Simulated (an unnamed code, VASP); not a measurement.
## Hf2N: VASP beside the unnamed code

The input POSCAR:

```
Hf2N
1.0
    5.3131240200      0.0000000000      0.0000000000
    0.0000000000      5.3131240200      0.0000000000
    0.0000000000      0.0000000000      3.2420983900
Hf N
4 2
Direct
    0.2955363700      0.2955363700      0.0000000000
    0.7044636300      0.7044636300      0.0000000000
    0.7955363700      0.2044636300      0.5000000000
    0.2044636300      0.7955363700      0.5000000000
    0.0000000000      0.0000000000      0.0000000000
    0.5000000000      0.5000000000      0.5000000000
```

File INCAR.step1:

```
SYSTEM = Hf2N
  ALGO = Normal
  EDIFF = 1E-4
  ENCUT = 520
  GGA = PE
  ISMEAR = 1
  LASPH = .TRUE.
  LCHARG = .FALSE.
  LREAL = .FALSE.
  LWAVE = .TRUE.
  NBANDS = 34
  NELM = 80
  PREC = Accurate
  SIGMA = 0.3
```

The input INCAR.step2:

```
SYSTEM = Hf2N
  ALGO = Normal
  EDIFF = 1E-7
  ENCUT = 520
  ISIF = 2
  ISMEAR = 1
  ISTART = 1
  LASPH = .TRUE.
  LCHARG = .FALSE.
  LMIXTAU = .TRUE.
  LREAL = .FALSE.
  LWAVE = .FALSE.
  METAGGA = R2SCAN
  NBANDS = 34
  NELM = 80
  PREC = Accurate
  SIGMA = 0.3
```

The input KPOINTS:

```
k-points
0
G
  8 8 12
  0 0 0
```

Input for the unnamed code:

```yaml
crystal:
  lattice:
    - [5.31312402, 0.0, 0.0]
    - [0.0, 5.31312402, 0.0]
    - [0.0, 0.0, 3.24209839]
  atoms:
    - { symbol: Hf, position: [0.29553637, 0.29553637, 0.0] }
    - { symbol: Hf, position: [0.70446363, 0.70446363, 0.0] }
    - { symbol: Hf, position: [0.79553637, 0.20446363, 0.5] }
    - { symbol: Hf, position: [0.20446363, 0.79553637, 0.5] }
    - { symbol: "N", position: [0.0, 0.0, 0.0] }
    - { symbol: "N", position: [0.5, 0.5, 0.5] }
basis:
  ecutwfc: 500
kpoints:
  mp_grid: { grid: [8, 8, 12] }
hamiltonian:
  xc: r2scan
scf:
  occupations: { method: cold, width: 0.3 }
output:
  forces: true
  stress: true
  eigenvalues: true
```

Alike in both runs: task single point; functional r2SCAN; k mesh 8 × 8 × 12; no spin polarisation.

```csv
,VASP,unnamed code
version,VASP 6.6.1,unnamed code
potentials or method,"VASP PAW PBE potentials, release 64 (Hf_pv, N)","scalar-relativistic, plane waves, PAW"
plane-wave cutoff (eV),520,500
occupations,"methfessel-paxton of order 1, width 0.3 eV","cold, width 0.3 eV"
valence electrons in the cell,50,114
```

The unnamed code gave:

```
gap on the k mesh at the Fermi level (eV)                     : none
pressure (GPa)                                                : 1.5
traceless stress, the component that is largest in VASP (GPa) : 0.02
rms of the force components (eV/Å)                            : 0.009
```

Task: Which values does VASP return?

Result: gap on the k mesh at the Fermi level (eV): none; pressure (GPa): 0.0; traceless stress, the component that is largest in VASP (GPa): -0.11; rms of the force components (eV/Å): 0.001.

VASP's potentials were made for PBE, not for r2SCAN. Atom by atom the forces differ by 0.010 eV/Å (rms over components). A gap of «none» marks a metal or a gap that the smearing closes. VASP's potentials hold 50 valence electrons a cell and the unnamed code's 114, so a difference there can come from the potentials and not from the codes.

Neither program's run includes spin-orbit coupling.

Time and hardware:

- unnamed code: 32 s of wall time on 1 thread of an Intel Xeon 6975P-C (Granite Rapids), started by `dft run input.yaml --threads 1 --pin off --max-ram 2560MiB --backend cpu --events-out ev --progress --plain --runs-dir out`.

Each time is that of a single run on a host shared with other jobs, which can slow it. A time includes anything else that the run computed. The unnamed code was a development build.
